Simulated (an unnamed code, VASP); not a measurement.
**One calculation of WC, two programs**

Contents of POSCAR:

```
WC
1.0
    2.8820700000      0.0000000000      0.0000000000
   -1.4410350000      2.4959458400      0.0000000000
    0.0000000000      0.0000000000      2.8238700000
W C
1 1
Direct
    0.0000000000      0.0000000000      0.0000000000
    0.6666666700      0.3333333300      0.5000000000
```

The input INCAR.step1:

```
PREC = Accurate
ENCUT = 520
ISMEAR = 0
SIGMA = 0.1
LREAL = False
LASPH = True
NELM = 100
NBANDS = 16
GGA = PE
ALGO = Normal
EDIFF = 1E-4
LWAVE = True
LCHARG = False
```

Contents of INCAR.step2:

```
PREC = Accurate
ENCUT = 520
EDIFF = 1E-7
ISMEAR = 0
SIGMA = 0.1
LREAL = False
LASPH = True
NELM = 100
ALGO = Normal
ISIF = 2
LWAVE = False
LCHARG = True
METAGGA = R2SCAN
LMIXTAU = True
LELF = True
LVHAR = True
NBANDS = 16
ISTART = 1
```

The input KPOINTS:

```
Automatic mesh
0
Gamma
  9 9 6
```

Input for the unnamed code:

```yaml
crystal:
  lattice:
    - [2.88207, 0.0, 0.0]
    - [-1.441035, 2.49594584, 0.0]
    - [0.0, 0.0, 2.82387]
  atoms:
    - { symbol: W, position: [0.0, 0.0, 0.0] }
    - { symbol: C, position: [0.66666667, 0.33333333, 0.5] }
basis:
  ecutwfc: 600.0
kpoints:
  mp_grid: { grid: [9, 9, 6] }
hamiltonian:
  xc: r2scan
  pseudopotentials: { kind: paw, paw: { folder: soft_1 } }
scf:
  occupations: { method: gaussian, width: 0.1 }
output:
  forces: true
  stress: true
  eigenvalues: true
```

Alike in both runs: task single point; functional r2SCAN; k mesh 9 × 9 × 6; occupations gaussian, width 0.1 eV; no spin polarisation.

```csv
,VASP,unnamed code
version,VASP 6.6.1,unnamed code
potentials or method,"VASP PAW PBE potentials, release 64 (W_sv, C)","scalar-relativistic, plane waves, PAW"
plane-wave cutoff (eV),520,600
valence electrons in the cell,18,18
```

The unnamed code gave:

* gap on the k mesh at the Fermi level (eV): none
* pressure (GPa): 11.0
* traceless stress, the component that is largest in VASP (GPa): -3.06

Task: What did VASP give for the same quantities?

Result: gap on the k mesh at the Fermi level (eV): none; pressure (GPa): 12.9; traceless stress, the component that is largest in VASP (GPa): -2.82.

VASP's potentials were made for PBE, not for r2SCAN. A gap of «none» marks a metal or a gap that the smearing closes. The functional is the same, so the differences come from potentials, cutoffs and numerics.

The k mesh is coarse, so the values compare programs but aren't converged. Spin-orbit coupling is off throughout.

Cost of the runs:

|  | unnamed code | VASP |
| --- | --- | --- |
| wall time | 1.5 s | not given |
| run on | 4 threads | 1 core |
| processor | AMD EPYC 7R43 (Zen 3) | Intel Xeon 6975P-C (Granite Rapids) |
| launch command | `dft run input.yaml --threads 4 --pin off --max-ram 10240MiB --backend cpu --events-out ev --progress --plain --runs-dir out` | `mpirun -np 1 vasp_std > vasp.out` |

Each time is that of a single run on a shared host, so it is rough. A time includes anything else that the run computed. The unnamed code was a development build. These times show the scale of the cost.
